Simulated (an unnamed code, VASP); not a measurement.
## Two plane-wave programs on ZnSe

Contents of INCAR:

```
SYSTEM = ZnSe
PREC = Accurate
ENCUT = 600
EDIFF = 1E-7
ISMEAR = 0
SIGMA = 0.1
LREAL = .False.
LASPH = .True.
NELM = 100
ALGO = Normal
ISIF = 3
LWAVE = .False.
LCHARG = .False.
GGA = PE
IBRION = 2
NSW = 100
EDIFFG = -0.01
```

KPOINTS

```
regular mesh
0
Gamma
  16 16 10
  0 0 0
```

The input POSCAR:

```
ZnSe
1.0
    2.5268140174     -2.5268067996      0.0000000000
    2.5268140174      2.5268067996      0.0000000000
    0.0000000000      0.0000000000      5.6283417834
Zn Se
1 1
Direct
    0.0000000000      0.0000000000      0.0000000000
    0.5000000000      0.5000000000      0.0000000000
```

Input for the unnamed code:

```yaml
crystal:
  lattice:
    - [2.5268140174, -2.5268067996, 0.0]
    - [2.5268140174, 2.5268067996, 0.0]
    - [0.0, 0.0, 5.6283417834]
  atoms:
    - { symbol: Zn, position: [0.0, 0.0, 0.0] }
    - { symbol: Se, position: [0.5, 0.5, 0.0] }
basis:
  ecutwfc: 420
kpoints:
  mp_grid: { grid: [16, 16, 10] }
hamiltonian:
  xc: pbe
scf:
  occupations: { method: gaussian, width: 0.1 }
output:
  forces: true
  stress: true
  eigenvalues: true
relax:
  adjacent_minimum: "off"
  f_tol: 0.01
  max_steps: 80
  cell: { stress_tol: 0.05 }
```

Alike in both runs: task relaxation of cell and atoms; functional PBE; k mesh 16 × 16 × 10; occupations gaussian, width 0.1 eV; no spin polarisation.

```csv
,VASP,unnamed code
version,VASP 6.6.1,unnamed code
potentials or method,"VASP PAW PBE potentials, release 64 (Zn, Se)","scalar-relativistic, plane waves, PAW"
plane-wave cutoff (eV),600,420
valence electrons in the cell,18,28
```

|  | VASP | unnamed code | unnamed code less VASP |
| --- | --- | --- | --- |
| gap on the k mesh at the Fermi level, each at its own relaxed structure (eV) | none | none | - |
| relaxed volume (Å³/atom) | 36.01 | 35.94 | -0.078 |
| relaxed length of the cell vector where the two differ most in proportion (Å) | 3.577 | 3.573 | -0.0039 |

A gap of «none» marks a metal or a gap that the smearing closes. VASP's potentials hold 18 valence electrons a cell and the unnamed code's 28, so a difference there can come from the potentials and not from the codes. The unnamed code's warnings: structure snapped to symmetry.

Time and hardware:

- unnamed code: 38 s of wall time on 1 thread of an Arm Neoverse V1, started by `dft run input.yaml --threads 1 --pin off --max-ram 2560MiB --backend cpu --events-out ev --progress --plain --runs-dir out`.

Each time is that of a single run on a host shared with other jobs, which can slow it. The unnamed code's time covers its whole relaxation, of 2 steps. The unnamed code was a development build.
